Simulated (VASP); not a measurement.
Here is a VASP 6.6.1 calculation.

INCAR

```
SYSTEM = Ta
ALGO = Normal
EDIFF = 1E-8
ENCUT = 400
GGA = PE
GGA_COMPAT = .False.
ISIF = 2
ISMEAR = -1
LASPH = .True.
LCHARG = .False.
LEFG = .True.
LREAL = .False.
LWAVE = .False.
NBANDS = 12
NELM = 120
PREC = Accurate
SIGMA = 0.03
```

File KPOINTS:

```
k-points
0
Gamma
  13 13 13
  0 0 0
```

File POSCAR:

```
Ta
1.0
    2.7414929887      0.0000000000      0.0000000000
    0.0000000000      2.7414929887      0.0000000000
    0.0000000000      0.0000000000      2.7414929887
Ta
1
Direct
    0.0000000000      0.0000000000      0.0000000000
```

Potentials or basis: VASP PAW PBE potentials, release 64 (Ta_pv).

Command:

```sh
$ cat potpaw_PBE.64/Ta_pv/POTCAR > POTCAR
$ mpirun -np 1 vasp_std > vasp.out
```

Task: What does it give for the pressure?

Result: 0.1 GPa.

Caveat: without QUAD_EFG the Cq values of the log hold for a quadrupole moment of 1 mb, not for the nuclei.

The VASP run behind this took 7.3 s on one MPI rank of Intel Xeon Platinum 8375C (Ice Lake). The host was shared, so the time is rough.
